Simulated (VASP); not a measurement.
Input of a VASP 6.6.1 run:

File INCAR:

```
SYSTEM = CoSn3
PREC = Accurate
ENCUT = 520
EDIFF = 1E-7
ISMEAR = 0
SIGMA = 0.1
LREAL = Auto
LASPH = .TRUE.
NELM = 80
ALGO = Fast
ISIF = 2
LWAVE = .FALSE.
LCHARG = .FALSE.
GGA = PS
NBANDS = 116
KPAR = 4
```

KPOINTS

```
Automatic mesh
0
G
  6 6 6
  0 0 0
```

File POSCAR:

```
CoSn3
1.0
    8.0861768358     -3.0049460984      0.0000000000
    8.0861768358      3.0049460984      0.0000000000
    0.0000000000      0.0000000000      6.0407269907
Co Sn
4 12
Direct
    0.4189106775      0.4189106775      0.0000000000
    0.9189106775      0.9189106775      0.5000000000
    0.5810893225      0.5810893225      0.0000000000
    0.0810893225      0.0810893225      0.5000000000
    0.8362701405      0.1637298595      0.1638593644
    0.3362701405      0.6637298595      0.3361406356
    0.6637298595      0.3362701405      0.6638593644
    0.1637298595      0.8362701405      0.8361406356
    0.0120582607      0.6545088337      0.1756621749
    0.5120582607      0.1545088337      0.3243378251
    0.1545088337      0.5120582607      0.6756621749
    0.6545088337      0.0120582607      0.8243378251
    0.3454911663      0.9879417393      0.1756621749
    0.8454911663      0.4879417393      0.3243378251
    0.4879417393      0.8454911663      0.6756621749
    0.9879417393      0.3454911663      0.8243378251
```

Potentials or basis: VASP PAW PBE potentials, release 64 (Co, Sn_d).

Launch:

```sh
$ cat potpaw_PBE.64/Co/POTCAR potpaw_PBE.64/Sn_d/POTCAR > POTCAR
$ mpirun -np 4 vasp_std > vasp.out
```

Q: Estimate the band gap on the k mesh.

A: Zero (bands 102 and 103 overlap by 0.60 eV).

Q: What does it give for the pressure?

A: 10.7 GPa.

Q: Estimate the largest force.

A: 0.016 eV/Å.

Stress tensor (GPa, compression positive):
```
10.76  0.00  0.00
 0.00 10.65  0.00
 0.00  0.00 10.62
```

Caveat: the cell stands under pressure; the PAW data sets were made with another functional, which shifts forces and pressure a little; spin-orbit coupling is left out, which moves the levels of the heavy elements; the run has no spin polarisation. Spin polarisation is off, so any magnetic state and its effect on volume and gap are missing.

Timing: the PBEsol single point behind this (16 atoms in its input) took 70 min (wall time) on 4 MPI ranks of virtual AMD Turin. The host was shared with other jobs, which can slow a run.
